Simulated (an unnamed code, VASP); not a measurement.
Two plane-wave programs on KCl

The input INCAR:

```
PREC = Accurate
ENCUT = 500
EDIFF = 1E-6
ISMEAR = 0
SIGMA = 0.01
LREAL = False
LASPH = True
NELM = 120
ALGO = Normal
ISIF = 2
LWAVE = False
LCHARG = True
GGA = PE
IVDW = 12
LELF = True
LVHAR = True
NBANDS = 24
GGA_COMPAT = False
```

The input KPOINTS:

```
Automatic mesh
0
Gamma
  6 6 2
```

Contents of POSCAR:

```
KCl
1.0
    4.3400788661      0.0000000000      0.0000000000
   -2.1700394331      3.7586185525      0.0000000000
    0.0000000000      0.0000000000      7.6359739997
K Cl
2 2
Direct
    0.0000000000      0.0000000000      0.0000000000
    0.0000000000      0.0000000000      0.5000000000
    0.3333333333      0.6666666667      0.2500000000
    0.6666666667      0.3333333333      0.7500000000
```

Input for the unnamed code:

```yaml
crystal:
  lattice:
    - [4.3400788661, 0.0, 0.0]
    - [-2.1700394331, 3.7586185525, 0.0]
    - [0.0, 0.0, 7.6359739997]
  atoms:
    - { symbol: K, position: [0.0, 0.0, 0.0] }
    - { symbol: K, position: [0.0, 0.0, 0.5] }
    - { symbol: Cl, position: [0.3333333333, 0.6666666667, 0.25] }
    - { symbol: Cl, position: [0.6666666667, 0.3333333333, 0.75] }
kpoints:
  mp_grid: { grid: [6, 6, 2] }
hamiltonian:
  xc: pbe
  dispersion: d3bj
scf:
  occupations: { method: fixed }
  n_extra_bands: 5
output:
  forces: true
  stress: true
  eigenvalues: true
```

Alike in both runs: task single point; functional PBE; dispersion D3(BJ); k mesh 6 × 6 × 2; no spin polarisation.

|  | VASP | unnamed code |
| --- | --- | --- |
| version | VASP 6.6.1 | unnamed code |
| potentials or method | VASP PAW PBE potentials, release 64 (K_sv, Cl) | plane waves |
| plane-wave cutoff (eV) | 500 | 420 |
| occupations | gaussian, width 0.01 eV | fixed |
| valence electrons in the cell | 32 | 32 |

VASP gave:

```
gap on the k mesh at the Fermi level (eV)                     : 5.12
pressure (GPa)                                                : -0.2
traceless stress, the component that is largest in VASP (GPa) : 0.06
```

What did the unnamed code give for the same quantities?

gap on the k mesh at the Fermi level (eV): 5.13; pressure (GPa): -0.2; traceless stress, the component that is largest in VASP (GPa): 0.05.

Run times:

|  | unnamed code | VASP |
| --- | --- | --- |
| wall time | 1.2 s | not given |
| run on | 4 threads | 1 core |
| processor | Arm Neoverse N1 | Intel Xeon 8259CL |
| launch command | `dft run input.yaml --threads 4 --pin off --max-ram 3686MiB --backend cpu --events-out ev --progress --plain --runs-dir out` | `mpirun -np 1 vasp_std > vasp.out` |

Each time is that of a single run on a shared host, so it is rough. A time includes anything else that the run computed. The unnamed code was a development build.
